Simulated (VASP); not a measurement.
# Nb (Im-3m) in VASP: a series of runs, part 2 of 2

VASP 6.6.1.

## (3) Single point, PBEsol

This run uses another cell than the first one, of 17.51 Å³/atom.

File INCAR:

```
PREC = Accurate
ENCUT = 500
EDIFF = 1E-6
ISMEAR = -1
SIGMA = 0.1
LREAL = False
LASPH = True
NELM = 120
ALGO = Normal
ISIF = 2
LWAVE = False
LCHARG = True
GGA = PS
LELF = True
LVHAR = True
NBANDS = 12
GGA_COMPAT = False
```

File KPOINTS:

```
Automatic mesh
0
Gamma
  9 9 9
```

File POSCAR:

```
Nb
1.0
   -1.6357136916      1.6357136916      1.6357136916
    1.6357136916     -1.6357136916      1.6357136916
    1.6357136916      1.6357136916     -1.6357136916
Nb
1
Direct
    0.0000000000      0.0000000000      0.0000000000
```

Potentials or basis: VASP PAW PBE potentials, release 64 (Nb_sv).

Command:

```console
cat potpaw_PBE.64/Nb_sv/POTCAR > POTCAR
mpirun -np 1 vasp_std > vasp.out
```

OUTCAR:

```text
PREC = Accurate
   ENCUT = 500
   EDIFF = 1E-6
   ISMEAR = -1
   LREAL = False
   LASPH = True
   NELM = 120
   ISIF = 2
   GGA = PS

 ion  position               nearest neighbor table
   1  0.000  0.000  0.000-

  LATTYP: Found a body centered cubic cell.
 ALAT       =     3.2714273832

  Lattice vectors:

 A1 = (  -1.6357136916,   1.6357136916,   1.6357136916)
 A2 = (   1.6357136916,  -1.6357136916,   1.6357136916)
 A3 = (   1.6357136916,   1.6357136916,  -1.6357136916)

Analysis of symmetry for initial positions (statically):
=====================================================================
 Subroutine PRICEL returns:
 Original cell was already a primitive cell.

 Routine SETGRP: Setting up the symmetry group for a
 body centered cubic supercell.

 Subroutine GETGRP returns: Found 48 space group operations
 (whereof 48 operations were pure point group operations)
 out of a pool of 48 trial point group operations.

The static configuration has the point symmetry O_h .

Analysis of symmetry for dynamics (positions and initial velocities):
=====================================================================
 Subroutine PRICEL returns:
 Original cell was already a primitive cell.

 Routine SETGRP: Setting up the symmetry group for a
 body centered cubic supercell.

 Subroutine GETGRP returns: Found 48 space group operations
 (whereof 48 operations were pure point group operations)
 out of a pool of 48 trial point group operations.

The dynamic configuration has the point symmetry O_h .

 Subroutine INISYM returns: Found 48 space group operations
 (whereof 48 operations are pure point group operations),
 and found     1 'primitive' translations

----------------------------------------------------------------------------------------

                                     Primitive cell

  volume of cell :      17.5058

  direct lattice vectors                    reciprocal lattice vectors
    -1.635713692  1.635713692  1.635713692     0.000000000  0.305676967  0.305676967
     1.635713692 -1.635713692  1.635713692     0.305676967  0.000000000  0.305676967
     1.635713692  1.635713692 -1.635713692     0.305676967  0.305676967  0.000000000

  length of vectors
     2.833139220  2.833139220  2.833139220     0.432292512  0.432292512  0.432292512

  position of ions in fractional coordinates (direct lattice)
     0.000000000  0.000000000  0.000000000

  ion indices of the primitive-cell ions
   primitive index   ion index
                 1           1

----------------------------------------------------------------------------------------

 KPOINTS: Automatic mesh

Automatic generation of k-mesh.
 Grid dimensions read from file:
 generate k-points for:    9    9    9

 Generating k-lattice:

  Cartesian coordinates                     Fractional coordinates (reciprocal lattice)
     0.000000000  0.033964107  0.033964107     0.111111111  0.000000000  0.000000000
     0.033964107  0.000000000  0.033964107     0.000000000  0.111111111  0.000000000
     0.033964107  0.033964107  0.000000000     0.000000000  0.000000000  0.111111111

  Length of vectors
     0.048032501  0.048032501  0.048032501

  Shift w.r.t. Gamma in fractional coordinates (k-lattice)
     0.000000000  0.000000000  0.000000000

 Subroutine IBZKPT returns following result:
 ===========================================

 Found     35 irreducible k-points:

 Following reciprocal coordinates:
            Coordinates               Weight
  0.000000  0.000000  0.000000      1.000000
  0.111111  0.000000  0.000000     12.000000
  0.222222  0.000000  0.000000     12.000000
  0.333333  0.000000  0.000000     12.000000
  0.444444  0.000000  0.000000     12.000000
  0.111111  0.111111  0.000000     24.000000
[... 16 lines left out ...]
 -0.333333  0.444444  0.111111     48.000000
 -0.444444 -0.444444  0.111111     24.000000
 [... further k-points ...]
   k-points           NKPTS =     35   k-points in BZ     NKDIM =     35   number of bands    NBANDS=     12
   number of dos      NEDOS =    301   number of ions     NIONS =      1
   total plane-waves  NPLWV =  13824
   dimension x,y,z NGX =    24 NGY =   24 NGZ =   24
   dimension x,y,z NGXF=    48 NGYF=   48 NGZF=   48
   ions per type =               1
   NGX,Y,Z   is equivalent  to a cutoff of  14.08, 14.08, 14.08 a.u.
   NGXF,Y,Z  is equivalent  to a cutoff of  28.17, 28.17, 28.17 a.u.
 SYSTEM =  unknown system
   PREC   = accura    normal or accurate (medium, high low for compatibility)
   ISTART =      0    job   : 0-new  1-cont  2-samecut
   ICHARG =      2    charge: 1-file 2-atom 10-const
   ISPIN  =      1    spin polarized calculation?
   LNONCOLLINEAR =      F non collinear calculations
   LSORBIT =      F    spin-orbit coupling
   LASPH  =      T    aspherical Exc in radial PAW
   ENCUT  =  500.0 eV  36.75 Ry    6.06 a.u.   5.17  5.17  5.17*2*pi/ulx,y,z
   NELM   =    120;   NELMIN=  2; NELMDL= -5     # of ELM steps
   EDIFF  = 0.1E-05   stopping-criterion for ELM
   LREAL  =      F    real-space projection
   EDIFFG = 0.1E-04   stopping-criterion for IOM
   NSW    =      0    number of steps for IOM
   IBRION =     -1    ionic relax: 0-MD 1-quasi-New 2-CG
   NFREE  =      0    steps in history (QN), initial steepest desc. (CG)
   ISIF   =      2    stress and relaxation
   ISYM   =      2    0-nonsym 1-usesym 2-fastsym
   POTIM  = 0.5000    time-step for ionic-motion
   TEBEG  =    0.0;   TEEND  =   0.0 temperature during run
   PSTRESS=    0.0 pullay stress
   NELECT =      13.0000    total number of electrons
   NUPDOWN=      -1.0000    fix difference up-down
   EMIN   =  10.00;   EMAX   =-10.00  energy-range for DOS
   EFERMI =   0.00;   METHOD = LEGACY
   ISMEAR =    -1;   SIGMA  =   0.10  broadening in eV -4-tet -1-fermi 0-gaus
   EFERMI_NEDOS =   21; number of points for ismear=-14 and -15
   IALGO  =     38    algorithm
   IMIX   =      4    mixing-type and parameters
     AMIX     =   0.40;   BMIX     =  1.00
     AMIX_MAG =   1.60;   BMIX_MAG =  1.00
  volume/ion in A,a.u.               =      17.51       118.13
  Fermi-wavevector in a.u.,A,eV,Ry     =   1.482502  2.801523 29.903056  2.197813
  Thomas-Fermi vector in A             =   2.596280
   LORBIT       =      0    0 simple, 1 ext, 2 COOP (PROOUT), +10 PAW based schemes
   GGA     = PS    functional components
   LHFCALC =     F    Hartree Fock is set to
   AEXX    =    0.0000 exact exchange contribution
   IVDW    =     0    specifies the selected vdW correction
   LEPSILON=     F    determine dielectric tensor
   LRPA    =     F    only Hartree local field effects (RPA)
 non-spin polarized calculation
  energy-cutoff  :      500.00
  volume of cell :       17.51
 maximum number of plane-waves:       454
 NGX is ok and might be reduce to    24

 number of electron      13.0000001 magnetization

 Free energy of the ion-electron system (eV)
  ---------------------------------------------------
  ext. energy  EPLUGINS =         0.00000000
  ---------------------------------------------------
  free energy    TOTEN  =       -10.98355809 eV

  energy without entropy =      -10.94500896  energy(sigma->0) =      -10.96428352

 E-fermi :  11.4924     XC(G=0): -12.7772

 val. band max:       11.4626675556   @ k =   0.3333   0.2222   0.0000
 cond. band min:      11.4936529341   @ k =   0.1111   0.0000   0.0000
 fundamental gap:      0.0309853785
 Fermi energy:        11.4923615594

 k-point     1 :       0.0000    0.0000    0.0000
  band No.  band energies     occupation
      1     -42.7816      2.00000
      2     -18.0333      2.00000
      3     -18.0333      2.00000
      4     -18.0333      2.00000
      5       5.4245      2.00000
      6      11.8064      0.08294
      7      11.8064      0.08294
      8      11.8064      0.08294
      9      14.8129      0.00000
     10      14.8129      0.00000
     11      25.7360      0.00000
     12      25.7360      0.00000
[... 331 lines left out ...]
 k-point    24 :      -0.4444   -0.4444    0.1111
  band No.  band energies     occupation
      1     -42.4568      2.00000
      2     -19.3729      2.00000
      3     -18.7354      2.00000
      4     -18.2701      2.00000
      5       8.5885      2.00000
      6      10.5413      1.99985
      7      10.9787      1.98832
      8      13.7982      0.00000
      9      16.8034      0.00000
     10      19.7705      0.00000
     11      23.0424      0.00000
     12      25.6469      0.00000

 [... further k-points ...]

------------------------ aborting loop because EDIFF is reached ----------------------------------------

  FORCE on cell =-STRESS in cart. coord.  units (eV):
  Direction    XX          YY          ZZ          XY          YZ          ZX
  --------------------------------------------------------------------------------------
  -------------------------------------------------------------------------------------
  Total       -0.0421093     -0.0421093     -0.0421093      0.0000000      0.0000000     -0.0000000
  in kB       -3.8539530     -3.8539530     -3.8539530      0.0000000      0.0000000     -0.0000000
  external PRESSURE =      -3.8539530 kB  Pullay stress =       0.0000000 kB

 VOLUME and BASIS-vectors are now :
 -----------------------------------------------------------------------------
  energy-cutoff  :      500.00
  volume of cell :       17.51
      direct lattice vectors                 reciprocal lattice vectors
    -1.635713692  1.635713692  1.635713692     0.000000000  0.305676967  0.305676967
     1.635713692 -1.635713692  1.635713692     0.305676967  0.000000000  0.305676967
     1.635713692  1.635713692 -1.635713692     0.305676967  0.305676967  0.000000000

 POSITION                                       TOTAL-FORCE (eV/Angst)
 -----------------------------------------------------------------------------------
      0.00000      0.00000      0.00000        -0.000000     -0.000000      0.000000
 -----------------------------------------------------------------------------------
    total drift:                                0.000000      0.000000      0.000000

  FREE ENERGIE OF THE ION-ELECTRON SYSTEM (eV)
  ---------------------------------------------------
  free  energy   TOTEN  =       -10.9835580911 eV

  energy  without entropy=      -10.9450089577  energy(sigma->0) =      -10.96428352
```

Wall time 8.7 s (1 thread of Intel Xeon (Emerald Rapids), shared host); peak memory 0.13 GiB.

Results:

* Free energy: -10.9836 eV
* Pressure: -0.4 GPa
* Band gap on the k mesh: zero (an odd number of electrons rules out a gap without spin polarisation)

Caveat: the PAW data sets were made with another functional, which shifts forces and pressure a little.

The gap in the log of VASP goes by the Fermi energy; the results here count the filled bands.